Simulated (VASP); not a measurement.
Input of a VASP 6.6.1 run:

Contents of INCAR:

```
SYSTEM = Os
  PREC = Accurate
  ENCUT = 520
  EDIFF = 1E-6
  ISMEAR = -1
  SIGMA = 0.1
  LREAL = .FALSE.
  LASPH = .TRUE.
  NELM = 80
  ALGO = Normal
  ISIF = 2
  LWAVE = .FALSE.
  LCHARG = .FALSE.
  GGA = PS
  NBANDS = 15
```

File KPOINTS:

```
regular mesh
0
G
  22 22 12
  0 0 0
```

POSCAR

```
Os
1.0
    2.8011718000      0.0000000000      0.0000000000
   -1.4005859000      2.4258859391      0.0000000000
    0.0000000000      0.0000000000      4.4164961204
Os
2
Direct
    0.3333333333      0.6666666667      0.2500000000
    0.6666666667      0.3333333333      0.7500000000
```

Potentials or basis: VASP PAW PBE potentials, release 64 (Os).

Command:

```console
$ cat potpaw_PBE.64/Os/POTCAR > POTCAR
$ mpirun -np 1 vasp_std > vasp.out
```

Q: Predict the pressure.

A: -27.8 GPa.

Q: Predict the band gap on the k mesh.

A: Zero (bands 8 and 9 overlap by 3.49 eV).

Stress tensor (GPa, compression positive):
```
-27.39   0.00   0.00
  0.00 -27.39   0.00
  0.00   0.00 -28.67
```

Caveat: the cell stands under tension; the PAW data sets were made with another functional, which shifts forces and pressure a little; spin-orbit coupling is left out, which moves the levels of the heavy elements.

Run time: the PBEsol single point behind this (2 atoms in its input) needed 2.6 min of wall time on one MPI rank of AMD EPYC 7R43 (Zen 3). The host was shared, so the time is rough.
